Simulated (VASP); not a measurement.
Here is a VASP 6.6.1 calculation.

The input INCAR:

```
SYSTEM = TaC
ALGO = Normal ; EDIFF = 1E-6
ENCUT = 600 ; GGA = RE
GGA_COMPAT = .False. ; ISIF = 2
ISMEAR = -1 ; LASPH = .True.
LCHARG = .False. ; LREAL = .False.
LWAVE = .False. ; NBANDS = 14
NELM = 120 ; PREC = Accurate
SIGMA = 0.05
```

KPOINTS

```
k-points
0
Gamma
  10 10 10
  0 0 0
```

Contents of POSCAR:

```
TaC
1.0
    0.0000000000      2.2080800874      2.2080800874
    2.2080800874      0.0000000000      2.2080800874
    2.2080800874      2.2080800874      0.0000000000
Ta C
1 1
Direct
    0.0000000000      0.0000000000      0.0000000000
    0.5000000000      0.5000000000      0.5000000000
```

Potentials or basis: VASP PAW PBE potentials, release 64 (Ta_pv, C).

The run is started by

```sh
$ cat potpaw_PBE.64/Ta_pv/POTCAR potpaw_PBE.64/C/POTCAR > POTCAR
$ mpirun -np 1 vasp_std > vasp.out
```

Question: Estimate the band gap on the k mesh.

Answer: Zero (an odd number of electrons rules out a gap without spin polarisation).

Question: What does it give for the pressure?

Answer: 17.9 GPa.

Caveat: the cell stands under pressure; the PAW data sets were made with another functional, which shifts forces and pressure a little; spin-orbit coupling is left out, which moves the levels of the heavy elements.

Time and hardware: the revPBE single point behind this (2 atoms in its input) took 12 s of wall time on one MPI rank of Intel Xeon Platinum 8488C (Sapphire Rapids). The host was shared with other jobs, which can slow a run.
